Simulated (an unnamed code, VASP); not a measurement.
Tl2Si3: VASP beside the unnamed code

```
CELL_PARAMETERS angstrom
1.89663 1.09502 9.52564
-1.89663 1.09502 9.52564
0.00000 -2.19004 9.52564
ATOMIC_POSITIONS crystal
Tl 0.40471 0.40471 0.40471
Tl 0.59529 0.59529 0.59529
Si 0.00000 0.00000 0.00000
Si 0.18171 0.18171 0.18171
Si 0.81829 0.81829 0.81829
```

Alike in both runs: functional PBE; k mesh 6 × 6 × 6; occupations gaussian, width 0.1 eV; no spin polarisation.

The unnamed code relaxed the structure, and its values are those at the end. VASP's run is a single point on that final structure, the one shown.

```csv
,VASP,unnamed code
version,VASP 6.6.1,unnamed code
potentials or method,"VASP PAW PBE potentials, release 64 (Tl_d, Si)","scalar-relativistic, plane waves, PAW"
plane-wave cutoff (eV),520,420
valence electrons in the cell,38,38
```

The unnamed code gave:

| Quantity | Value |
| --- | --- |
| gap on the k mesh at the Fermi level (eV) | none |
| pressure (GPa) | -0.1 |
| rms of the force components (eV/Å) | 0.007 |

Problem. Estimate VASP's values.

Solution. gap on the k mesh at the Fermi level (eV): none; pressure (GPa): -0.1; rms of the force components (eV/Å): 0.009.

A gap of «none» marks a metal or a gap that the smearing closes.

Neither program's run includes spin-orbit coupling.

Cost of the runs:

- unnamed code: 41 s of wall time on 1 thread of an Arm Neoverse V1, started by `dft run input.yaml --threads 1 --pin off --max-ram 2560MiB --backend cpu --events-out ev --progress --plain --runs-dir out`.

Each time is that of a single run on a shared host, so it is rough. The unnamed code's time covers its whole relaxation, of 8 steps. The unnamed code was a development build.
